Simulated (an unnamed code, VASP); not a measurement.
# One calculation of LuH4, two programs

```
CELL_PARAMETERS angstrom
-2.38245 2.38245 2.38245
2.38245 -2.38245 2.38245
2.38245 2.38245 -2.38245
ATOMIC_POSITIONS crystal
Lu 0.00000 0.00000 0.00000
H 0.49961 0.49961 0.49961
H 0.00000 0.00000 0.50039
H 0.00000 0.50039 0.00000
H 0.50039 0.00000 0.00000
```

Alike in both runs: functional PBE; k mesh 6 × 6 × 6; occupations gaussian, width 0.1 eV; no spin polarisation.

The unnamed code relaxed the structure, and its values are those at the end. VASP's run is a single point on that final structure, the one shown.

|  | VASP | unnamed code |
| --- | --- | --- |
| version | VASP 6.6.1 | unnamed code |
| potentials or method | VASP PAW PBE potentials, release 64 (Lu, H) | scalar-relativistic, plane waves, PAW |
| plane-wave cutoff (eV) | 520 | 420 |
| valence electrons in the cell | 29 | 29 |

|  | VASP | unnamed code | unnamed code less VASP |
| --- | --- | --- | --- |
| gap on the k mesh at the Fermi level (eV) | none | none | - |
| pressure (GPa) | 0.4 | 0.2 | -0.20 |
| rms of the force components (eV/Å) | 0.007 | 0.007 | -0.0001 |

A gap of «none» marks a metal or a gap that the smearing closes. With one functional, cell and mesh, what is left measures potentials, basis and numerics.

Spin-orbit coupling is off throughout.

Cost of the runs:

- unnamed code: 13 s of wall time on 1 thread of an Arm Neoverse V2, started by `dft run input.yaml --threads 1 --pin off --max-ram 2560MiB --backend cpu --events-out ev --progress --plain --runs-dir out`.

Each run was timed once on a shared host, so it is rough. The unnamed code's time covers its whole relaxation, of 5 steps. The unnamed code was a development build.
